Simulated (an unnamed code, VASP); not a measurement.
BaTiO3 in VASP and in the unnamed code

```
Ba Ti O
1.0
     4.17953    0.20026   -0.35969
     0.20026    4.01963   -0.12431
    -0.37922   -0.13106    4.30955
Ba Ti O
1 1 3
Direct
  0.01938 0.97846 0.01708
  0.44124 0.55349 0.46973
  0.58903 0.48054 0.01249
  0.43742 0.01636 0.51481
  0.01293 0.47115 0.51389
```

Change from the starting cell: all atoms moved at random (sigma 0.15 Å a component), cell strained at random (sigma 0.05).

Alike in both runs: task single point; functional PBE; k mesh 8 × 8 × 6; occupations gaussian, width 0.05 eV; no spin polarisation.

|  | VASP | unnamed code |
| --- | --- | --- |
| version | VASP 6.6.1 | unnamed code |
| potentials or method | VASP PAW PBE potentials, release 64 (Ba_sv, Ti_sv, O) | scalar-relativistic, plane waves, PAW |
| plane-wave cutoff (eV) | 520 | 420 |
| valence electrons in the cell | 40 | 40 |

```csv
,VASP,unnamed code,unnamed code less VASP
gap on the k mesh at the Fermi level (eV),1.42,1.46,+0.035
least direct gap on the mesh (eV),1.85,1.86,+0.018
pressure (GPa),-3.8,-5.4,-1.55
"traceless stress, the component that is largest in VASP (GPa)",19.49,19.00,-0.494
rms of the force components (eV/Å),1.360,1.330,-0.0301
```

Atom by atom the forces differ by 0.071 eV/Å (rms over components). The functional is the same, so the differences come from potentials, cutoffs and numerics.

Neither program's run includes spin-orbit coupling.

Run times:

|  | VASP | unnamed code |
| --- | --- | --- |
| wall time | not given | 15 s |
| run on | 1 core | 2 threads |
| processor | Intel Xeon Platinum 8559C (Emerald Rapids) | Arm Neoverse V2 |
| launch command | `mpirun -np 1 vasp_std > vasp.out` | `dft run input.yaml --threads 2 --pin off --max-ram 5120MiB --backend cpu --events-out ev --progress --plain --runs-dir out` |

Each run was timed once on a host shared with other jobs, which can slow it. A time includes anything else that the run computed. The unnamed code was a development build. These times show the scale of the cost.
